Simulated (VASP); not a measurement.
Input of a VASP 6.6.1 run:

File INCAR:

```
ALGO     = Normal         # electronic algorithm
EDIFF    = 1E-6           # SCF threshold, eV
EDIFFG   = -0.08          # ionic threshold
ENCUT    = 600            # plane-wave cutoff, eV
GGA      = PE             # functional
IBRION   = 2              # ionic algorithm
ISIF     = 3              # what is computed and relaxed
ISMEAR   = 0              # smearing method
LASPH    = True           # aspherical terms in the spheres
LCHARG   = False          # write CHGCAR
LREAL    = False          # projectors in reciprocal space
LWAVE    = False          # write WAVECAR
NELM     = 60             # most SCF steps
NSW      = 36             # ionic steps
PREC     = Accurate       # precision mode
SIGMA    = 0.2            # smearing width, eV
```

The input KPOINTS:

```
k-points
0
Gamma
  4 4 2
```

File POSCAR:

```
ZnS7
1.0
    3.9000000000      0.0000000000      0.0000000000
    0.0000000000      3.9000000000      0.0000000000
    0.0000000000      0.0000000000     11.7800000000
Zn S
1 7
Direct
    0.0000000000      0.6840000000      0.0000000000
    0.8960000000      0.4940000000      0.2793000000
    0.2590000000      0.6820000000      0.3896000000
    0.7860000000      0.8880000000      0.1689000000
    0.1040000000      0.4940000000      0.7207000000
    0.7410000000      0.6820000000      0.6104000000
    0.2140000000      0.8880000000      0.8311000000
    0.0000000000      0.0000000000      0.5000000000
```

Potentials or basis: VASP PAW PBE potentials, release 64 (Zn, S).

Launch:

```sh
$ cat potpaw_PBE.64/Zn/POTCAR potpaw_PBE.64/S/POTCAR > POTCAR
$ mpirun -np 1 vasp_std > vasp.out
```

Q: Predict the relaxed volume.

A: 34.32 Å³/atom.

Q: What does it give for the space group after relaxing (to 0.1 Å)?

A: P2 (No. 3).

Q: Estimate the band gap on the k mesh.

A: 1.86 eV.

Q: Estimate the relaxed cell.

A: a = 4.639 Å, b = 5.232 Å, c = 11.354 Å, α = 90.00°, β = 94.89°, γ = 90.00°.

Final structure:
```
Zn S
1.0
     4.63674    0.00000   -0.15302
     0.00000    5.23213    0.00000
    -0.59405    0.00000   11.33799
Zn S
1 7
Direct
  0.00000 0.76126 0.00000
  0.89587 0.53841 0.26942
  0.19436 0.72709 0.37926
  0.70533 0.78326 0.13967
  0.10413 0.53841 0.73058
  0.80564 0.72709 0.62074
  0.29467 0.78326 0.86033
  0.00000 0.95323 0.50000
```

Caveat: the volume moved by over 15 % at a fixed basis, so the end points are rough. A k mesh can miss the band edges.

Timing: the PBE cell relaxation behind this (8 atoms in its input) took 48 min of wall time on one MPI rank of Intel Xeon Platinum 8259CL (Skylake/Cascade Lake). The host was shared with other jobs.
